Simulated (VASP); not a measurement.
# Sb2Se5 (P-62m) in VASP: single point with PBE

Aim: the single point of Sb2Se5 with PBE.

Everything below comes from runs of VASP 6.6.1. Logs are shortened: lines on timing, memory, paths and dates and some standing lists are left out, and cuts for length are marked.

### Step 1. The cell of the first run

The structure is hexagonal, space group P-62m (No. 189). Conventional cell: a = 5.053 Å, b = 5.053 Å, c = 7.876 Å, α = 90.00°, β = 90.00°, γ = 120.00°. Within 4.0 Å of Sb (site symmetry 3m) lie 1 Sb at 2.93 Å and 12 Se at 3.15 to 3.97 Å. Within 3.6 Å of Se (site symmetry m2m) lie 6 Se at 2.72 to 3.38 Å and 2 Sb at 3.15 Å. Se (site symmetry -6) has 3 Se at 2.92 Å and 6 Sb at 3.27 Å within 3.8 Å.

The cell was generated, and may not be a known phase.

### Step 2. Single point, PBE

Input file INCAR:

```
PREC = Accurate
ENCUT = 500
EDIFF = 1E-6
ISMEAR = 0
SIGMA = 0.15
LREAL = F
LASPH = T
NELM = 120
ALGO = Normal
ISIF = 2
LWAVE = F
LCHARG = F
GGA = PE
NBANDS = 29
GGA_COMPAT = F
```

Input file KPOINTS:

```
Automatic mesh
0
Gamma
  3 3 2
```

Input file POSCAR:

```
Sb2Se5
1.0
    5.0527404091     -0.0000000028      0.0000000000
   -2.5263702022      4.3758015544      0.0000000000
    0.0000000000      0.0000000000      7.8762330711
Sb Se
2 5
Direct
    0.0000000000      0.0000000000      0.6862664343
    0.0000000000      0.0000000000      0.3137335657
    0.3856768201      0.0000000000      0.0000000000
    0.0000000000      0.3856768201      0.0000000000
    0.6143231799      0.6143231799      0.0000000000
    0.3333333333      0.6666666667      0.5000000000
    0.6666666667      0.3333333333      0.5000000000
```

Potentials or basis: VASP PAW PBE potentials, release 64 (Sb, Se).

Command:

```console
$ cat potpaw_PBE.64/Sb/POTCAR potpaw_PBE.64/Se/POTCAR > POTCAR
$ mpirun -np 1 vasp_std > vasp.out
```

OUTCAR:

```text
PREC = Accurate
   ENCUT = 500
   EDIFF = 1E-6
   ISMEAR = 0
   LREAL = F
   LASPH = T
   NELM = 120
   ISIF = 2
   GGA = PE

 ion  position               nearest neighbor table
   1  0.000  0.000  0.686-   2 2.93   5 3.15   3 3.15   4 3.15   6 3.27   7 3.27   7 3.27   6 3.27
                             7 3.27   6 3.27
   2  0.000  0.000  0.314-   1 2.93   5 3.15   3 3.15   4 3.15   6 3.27   7 3.27   7 3.27   6 3.27
                             7 3.27   6 3.27
   3  0.386  0.000  0.000-   4 2.72   4 2.72   5 2.72   5 2.72   1 3.15   2 3.15
   4  0.000  0.386  0.000-   3 2.72   5 2.72   3 2.72   5 2.72   1 3.15   2 3.15
   5  0.614  0.614  0.000-   4 2.72   3 2.72   4 2.72   3 2.72   1 3.15   2 3.15
   6  0.333  0.667  0.500-   1 3.27   2 3.27   1 3.27   2 3.27   1 3.27   2 3.27
   7  0.667  0.333  0.500-   1 3.27   2 3.27   1 3.27   2 3.27   1 3.27   2 3.27

  LATTYP: Found a hexagonal cell.
 ALAT       =     5.0527404091
 C/A-ratio  =     1.5588042198

  Lattice vectors:

 A1 = (   5.0527404091,  -0.0000000028,   0.0000000000)
 A2 = (  -2.5263702022,   4.3758015544,   0.0000000000)
 A3 = (   0.0000000000,   0.0000000000,   7.8762330711)

Analysis of symmetry for initial positions (statically):
=====================================================================
 Subroutine PRICEL returns:
 Original cell was already a primitive cell.

 Routine SETGRP: Setting up the symmetry group for a
 hexagonal supercell.

 Subroutine GETGRP returns: Found 12 space group operations
 (whereof 12 operations were pure point group operations)
 out of a pool of 24 trial point group operations.

The static configuration has the point symmetry D_3h.

Analysis of symmetry for dynamics (positions and initial velocities):
=====================================================================
 Subroutine PRICEL returns:
 Original cell was already a primitive cell.

 Routine SETGRP: Setting up the symmetry group for a
 hexagonal supercell.

 Subroutine GETGRP returns: Found 12 space group operations
 (whereof 12 operations were pure point group operations)
 out of a pool of 24 trial point group operations.

The dynamic configuration has the point symmetry D_3h.

 Subroutine INISYM returns: Found 12 space group operations
 (whereof 12 operations are pure point group operations),
 and found     1 'primitive' translations

----------------------------------------------------------------------------------------

                                     Primitive cell

  volume of cell :     174.1419

  direct lattice vectors                    reciprocal lattice vectors
     5.052740409 -0.000000003  0.000000000     0.197912404  0.114264779  0.000000000
    -2.526370202  4.375801554  0.000000000     0.000000000  0.228529559  0.000000000
     0.000000000  0.000000000  7.876233071     0.000000000  0.000000000  0.126964247

  length of vectors
     5.052740409  5.052740409  7.876233071     0.228529559  0.228529559  0.126964247

  position of ions in fractional coordinates (direct lattice)
     0.000000000  0.000000000  0.686266434
     0.000000000  0.000000000  0.313733566
     0.385676820  1.000000000  0.000000000
     1.000000000  0.385676820  0.000000000
     0.614323180  0.614323180  0.000000000
     0.333333333  0.666666667  0.500000000
     0.666666667  0.333333333  0.500000000

  ion indices of the primitive-cell ions
   primitive index   ion index
                 1           1
                 2           2
                 3           3
                 4           4
                 5           5
                 6           6
                 7           7

----------------------------------------------------------------------------------------

 KPOINTS: Automatic mesh

Automatic generation of k-mesh.
 Grid dimensions read from file:
 generate k-points for:    3    3    2

 Generating k-lattice:

  Cartesian coordinates                     Fractional coordinates (reciprocal lattice)
     0.065970801  0.038088260  0.000000000     0.333333333 -0.000000000  0.000000000
     0.000000000  0.076176520  0.000000000    -0.000000000  0.333333333  0.000000000
     0.000000000  0.000000000  0.063482123     0.000000000  0.000000000  0.500000000

  Length of vectors
     0.076176520  0.076176520  0.063482123

  Shift w.r.t. Gamma in fractional coordinates (k-lattice)
     0.000000000  0.000000000  0.000000000

 Subroutine IBZKPT returns following result:
 ===========================================

 Found      6 irreducible k-points:

 Following reciprocal coordinates:
            Coordinates               Weight
  0.000000  0.000000  0.000000      1.000000
  0.333333 -0.000000  0.000000      6.000000
  0.333333  0.333333  0.000000      2.000000
  0.000000  0.000000  0.500000      1.000000
  0.333333 -0.000000  0.500000      6.000000
  0.333333  0.333333  0.500000      2.000000
   k-points           NKPTS =      6   k-points in BZ     NKDIM =      6   number of bands    NBANDS=     29
   number of dos      NEDOS =    301   number of ions     NIONS =      7
   total plane-waves  NPLWV =  96000
   dimension x,y,z NGX =    40 NGY =   40 NGZ =   60
   dimension x,y,z NGXF=    80 NGYF=   80 NGZF=  120
   ions per type =               2   5
   NGX,Y,Z   is equivalent  to a cutoff of  13.16, 13.16, 12.66 a.u.
   NGXF,Y,Z  is equivalent  to a cutoff of  26.32, 26.32, 25.33 a.u.
 SYSTEM =  unknown system
   PREC   = accura    normal or accurate (medium, high low for compatibility)
   ISTART =      0    job   : 0-new  1-cont  2-samecut
   ICHARG =      2    charge: 1-file 2-atom 10-const
   ISPIN  =      1    spin polarized calculation?
   LNONCOLLINEAR =      F non collinear calculations
   LSORBIT =      F    spin-orbit coupling
   LASPH  =      T    aspherical Exc in radial PAW
   ENCUT  =  500.0 eV  36.75 Ry    6.06 a.u.   9.21  9.21 14.36*2*pi/ulx,y,z
   NELM   =    120;   NELMIN=  2; NELMDL= -5     # of ELM steps
   EDIFF  = 0.1E-05   stopping-criterion for ELM
   LREAL  =      F    real-space projection
   EDIFFG = 0.1E-04   stopping-criterion for IOM
   NSW    =      0    number of steps for IOM
   IBRION =     -1    ionic relax: 0-MD 1-quasi-New 2-CG
   NFREE  =      0    steps in history (QN), initial steepest desc. (CG)
   ISIF   =      2    stress and relaxation
   ISYM   =      2    0-nonsym 1-usesym 2-fastsym
   POTIM  = 0.5000    time-step for ionic-motion
   TEBEG  =    0.0;   TEEND  =   0.0 temperature during run
   PSTRESS=    0.0 pullay stress
   NELECT =      40.0000    total number of electrons
   NUPDOWN=      -1.0000    fix difference up-down
   EMIN   =  10.00;   EMAX   =-10.00  energy-range for DOS
   EFERMI =   0.00;   METHOD = LEGACY
   ISMEAR =     0;   SIGMA  =   0.15  broadening in eV -4-tet -1-fermi 0-gaus
   EFERMI_NEDOS =   21; number of points for ismear=-14 and -15
   IALGO  =     38    algorithm
   IMIX   =      4    mixing-type and parameters
     AMIX     =   0.40;   BMIX     =  1.00
     AMIX_MAG =   1.60;   BMIX_MAG =  1.00
  volume/ion in A,a.u.               =      24.88       167.88
  Fermi-wavevector in a.u.,A,eV,Ry     =   1.002599  1.894637 13.676631  1.005204
  Thomas-Fermi vector in A             =   2.135096
   LORBIT       =      0    0 simple, 1 ext, 2 COOP (PROOUT), +10 PAW based schemes
   GGA     = PE    functional components
   LHFCALC =     F    Hartree Fock is set to
   AEXX    =    0.0000 exact exchange contribution
   IVDW    =     0    specifies the selected vdW correction
   LEPSILON=     F    determine dielectric tensor
   LRPA    =     F    only Hartree local field effects (RPA)
 non-spin polarized calculation
 Gauss-broadening in eV      SIGMA  =   0.15
  energy-cutoff  :      500.00
  volume of cell :      174.14
 maximum number of plane-waves:      4426
 NGX is ok and might be reduce to    40

 number of electron      39.9999999 magnetization

 Free energy of the ion-electron system (eV)
  ---------------------------------------------------
  ext. energy  EPLUGINS =         0.00000000
  ---------------------------------------------------
  free energy    TOTEN  =       -23.69219464 eV

  energy without entropy =      -23.65562040  energy(sigma->0) =      -23.67390752

 E-fermi :   5.4062     XC(G=0):  -9.7744

 val. band max:        5.3678608801   @ k =   0.3333  -0.0000   0.5000
 cond. band min:       5.5857740150   @ k =   0.3333  -0.0000   0.0000
 fundamental gap:      0.2179131350
 Fermi energy:         5.4062346275

 k-point     1 :       0.0000    0.0000    0.0000
  band No.  band energies     occupation
      1     -10.5381      2.00000
      2      -9.0036      2.00000
      3      -6.2561      2.00000
      4      -6.2561      2.00000
      5      -5.7679      2.00000
      6      -3.7724      2.00000
[... 21 lines left out ...]
     28       9.1935      0.00000
     29      10.9522      0.00000

 k-point     2 :       0.3333   -0.0000    0.0000
  band No.  band energies     occupation
      1      -9.8461      2.00000
      2      -8.3877      2.00000
      3      -7.7395      2.00000
      4      -6.6950      2.00000
      5      -6.6212      2.00000
      6      -4.3604      2.00000
[... 21 lines left out ...]
     28       8.5262      0.00000
     29      10.7369      0.00000

 k-point     3 :       0.3333    0.3333    0.0000
  band No.  band energies     occupation
      1      -8.7593      2.00000
      2      -8.7593      2.00000
      3      -7.5003      2.00000
      4      -7.5003      2.00000
      5      -7.4676      2.00000
      6      -4.9033      2.00000
[... 21 lines left out ...]
     28       8.3036      0.00000
     29      11.4303      0.00000

 k-point     4 :       0.0000    0.0000    0.5000
  band No.  band energies     occupation
      1     -10.5172      2.00000
      2      -9.0558      2.00000
      3      -6.2553      2.00000
      4      -6.2553      2.00000
      5      -5.7671      2.00000
      6      -3.9399      2.00000
[... 21 lines left out ...]
     28       9.1530      0.00000
     29      10.9792      0.00000

 k-point     5 :       0.3333   -0.0000    0.5000
  band No.  band energies     occupation
      1      -9.8292      2.00000
      2      -8.4230      2.00000
      3      -7.7287      2.00000
      4      -6.6702      2.00000
      5      -6.6618      2.00000
      6      -4.5362      2.00000
[... 21 lines left out ...]
     28       9.3082      0.00000
     29      10.9227      0.00000

 k-point     6 :       0.3333    0.3333    0.5000
  band No.  band energies     occupation
      1      -8.7505      2.00000
      2      -8.7505      2.00000
      3      -7.5173      2.00000
      4      -7.5173      2.00000
      5      -7.4249      2.00000
      6      -5.1986      2.00000
[... 21 lines left out ...]
     28       8.7088      0.00000
     29      11.7213      0.00000

------------------------ aborting loop because EDIFF is reached ----------------------------------------

  FORCE on cell =-STRESS in cart. coord.  units (eV):
  Direction    XX          YY          ZZ          XY          YZ          ZX
  --------------------------------------------------------------------------------------
  -------------------------------------------------------------------------------------
  Total       -0.2310236     -0.2310236      0.4357048      0.0000000      0.0000000      0.0000000
  in kB       -2.1255130     -2.1255130      4.0086646      0.0000000      0.0000000      0.0000000
  external PRESSURE =      -0.0807871 kB  Pullay stress =       0.0000000 kB

 VOLUME and BASIS-vectors are now :
 -----------------------------------------------------------------------------
  energy-cutoff  :      500.00
  volume of cell :      174.14
      direct lattice vectors                 reciprocal lattice vectors
     5.052740409 -0.000000003  0.000000000     0.197912404  0.114264779  0.000000000
    -2.526370202  4.375801554  0.000000000     0.000000000  0.228529559  0.000000000
     0.000000000  0.000000000  7.876233071     0.000000000  0.000000000  0.126964247

 POSITION                                       TOTAL-FORCE (eV/Angst)
 -----------------------------------------------------------------------------------
      0.00000      0.00000      5.40519         0.000000     -0.000000      0.003267
      0.00000      0.00000      2.47104         0.000000      0.000000     -0.003267
      1.94872     -0.00000      0.00000        -0.051839      0.000000     -0.000000
     -0.97436      1.68765      0.00000         0.025920     -0.044894     -0.000000
      1.55201      2.68816      0.00000         0.025920      0.044894      0.000000
      0.00000      2.91720      3.93812         0.000000     -0.000000      0.000000
      2.52637      1.45860      3.93812         0.000000      0.000000      0.000000
 -----------------------------------------------------------------------------------
    total drift:                                0.000000      0.000000      0.000000

  FREE ENERGIE OF THE ION-ELECTRON SYSTEM (eV)
  ---------------------------------------------------
  free  energy   TOTEN  =       -23.6921946366 eV

  energy  without entropy=      -23.6556204036  energy(sigma->0) =      -23.67390752
```

Wall time 51 s (1 thread of Intel Xeon (Emerald Rapids), shared host); peak memory 0.29 GiB.

What came out:

- Free energy: -23.6922 eV
- Pressure: 0.0 GPa
- Largest force: 0.052 eV/Å
- Band gap on the k mesh: zero (bands 20 and 21 overlap by 1.36 eV)

Forces in eV/Å, atoms in the order of the input:
```
Sb   0.000  0.000  0.003
Sb   0.000  0.000 -0.003
Se  -0.052  0.000  0.000
Se   0.026 -0.045  0.000
Se   0.026  0.045  0.000
Se   0.000  0.000  0.000
Se   0.000  0.000  0.000
```

Levels at points of the mesh, in eV from the Fermi level:
```tsv
k point	band 17	band 18	band 19	band 20	band 21	band 22	band 23	band 24
(0.00, 0.00, 0.00)	-2.33	-1.77	-1.77	-0.63	-0.37	0.67	0.67	3.10
(0.00, 0.00, 0.50)	-1.34	-1.00	-1.00	-0.56	-0.41	0.41	0.41	2.83
```

Caveat: the k points lie up to 0.48 Å⁻¹ apart, too coarse for converged energies and pressures of a metal; spin-orbit coupling is left out, which moves the levels of the heavy elements.

The gap in the log of VASP goes by the Fermi energy; the results here count the filled bands.